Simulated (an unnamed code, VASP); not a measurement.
Two plane-wave programs on TiO2

The input POSCAR:

```
TiO2
1.0
    2.6711600402     -2.6712510909     -0.0195633664
    2.6711600402      2.6712510909     -0.0195633664
   -2.6353413730      0.0000000000      4.6676859570
Ti O
2 4
Direct
    0.1249747467      0.8750252533      0.2500000000
    0.8750252533      0.1249747467      0.7500000000
    0.3322819419      0.0822483592      0.6645446501
    0.6677180581      0.9177516408      0.3354553499
    0.9177516408      0.6677180581      0.8354553499
    0.0822483592      0.3322819419      0.1645446501
```

File INCAR.step1:

```
SYSTEM = TiO2
PREC = Accurate
ENCUT = 520
ISMEAR = 0
SIGMA = 0.05
LREAL = .False.
LASPH = .True.
NELM = 60
NBANDS = 33
GGA = PE
ALGO = Normal
EDIFF = 1E-4
LWAVE = .True.
LCHARG = .False.
```

Contents of INCAR.step2:

```
SYSTEM = TiO2
PREC = Accurate
ENCUT = 520
EDIFF = 1E-6
ISMEAR = 0
SIGMA = 0.05
LREAL = .False.
LASPH = .True.
NELM = 60
ALGO = Normal
ISIF = 2
LWAVE = .False.
LCHARG = .False.
METAGGA = R2SCAN
LMIXTAU = .True.
NBANDS = 33
ISTART = 1
```

File KPOINTS:

```
regular mesh
0
Gamma
  6 6 6
  0 0 0
```

Input for the unnamed code:

```yaml
crystal:
  lattice:
    - [2.6711600402, -2.6712510909, -0.0195633664]
    - [2.6711600402, 2.6712510909, -0.0195633664]
    - [-2.635341373, 0.0, 4.667685957]
  atoms:
    - { symbol: Ti, position: [0.1249747467, 0.8750252533, 0.25] }
    - { symbol: Ti, position: [0.8750252533, 0.1249747467, 0.75] }
    - { symbol: O, position: [0.3322819419, 0.0822483592, 0.6645446501] }
    - { symbol: O, position: [0.6677180581, 0.9177516408, 0.3354553499] }
    - { symbol: O, position: [0.9177516408, 0.6677180581, 0.8354553499] }
    - { symbol: O, position: [0.0822483592, 0.3322819419, 0.1645446501] }
basis:
  ecutwfc: 500
kpoints:
  mp_grid: { grid: [6, 6, 6] }
hamiltonian:
  xc: r2scan
scf:
  occupations: { method: gaussian, width: 0.05 }
output:
  forces: true
  stress: true
  eigenvalues: true
```

Change from the starting cell: strain -0.0300 x Voigt [0, 0, 1, 0, 0, 0], atoms carried along.

Alike in both runs: task single point; functional r2SCAN; k mesh 6 × 6 × 6; occupations gaussian, width 0.05 eV; no spin polarisation.

|  | VASP | unnamed code |
| --- | --- | --- |
| version | VASP 6.6.1 | unnamed code |
| potentials or method | VASP PAW PBE potentials, release 64 (Ti_sv, O) | scalar-relativistic, plane waves, PAW |
| plane-wave cutoff (eV) | 520 | 500 |
| valence electrons in the cell | 48 | 48 |

VASP gave:

| Item | Value |
| --- | --- |
| gap on the k mesh at the Fermi level (eV) | 2.65 |
| least direct gap on the mesh (eV) | 2.95 |
| pressure (GPa) | 9.4 |
| traceless stress, the component that is largest in VASP (GPa) | 6.65 |
| rms of the force components (eV/Å) | 0.336 |

**Question.** What did the unnamed code give for the same quantities?

**Answer.** gap on the k mesh at the Fermi level (eV): 2.63; least direct gap on the mesh (eV): 2.92; pressure (GPa): 8.0; traceless stress, the component that is largest in VASP (GPa): 6.54; rms of the force components (eV/Å): 0.317.

VASP's potentials were made for PBE, not for r2SCAN. Atom by atom the forces differ by 0.019 eV/Å (rms over components).

How long it took:

|  | unnamed code | VASP |
| --- | --- | --- |
| wall time | 36 s | not given |
| run on | 1 thread | 1 core |
| processor | Intel Xeon at 2.5 GHz (Skylake/Cascade Lake) | Intel Xeon 8259CL |
| launch command | `dft run input.yaml --threads 1 --pin off --max-ram 2560MiB --backend cpu --events-out ev --progress --plain --runs-dir out` | `mpirun -np 1 vasp_std > vasp.out` |

Each run was timed once on a host shared with other jobs, which can slow it. A time includes anything else that the run computed. The unnamed code was a development build.
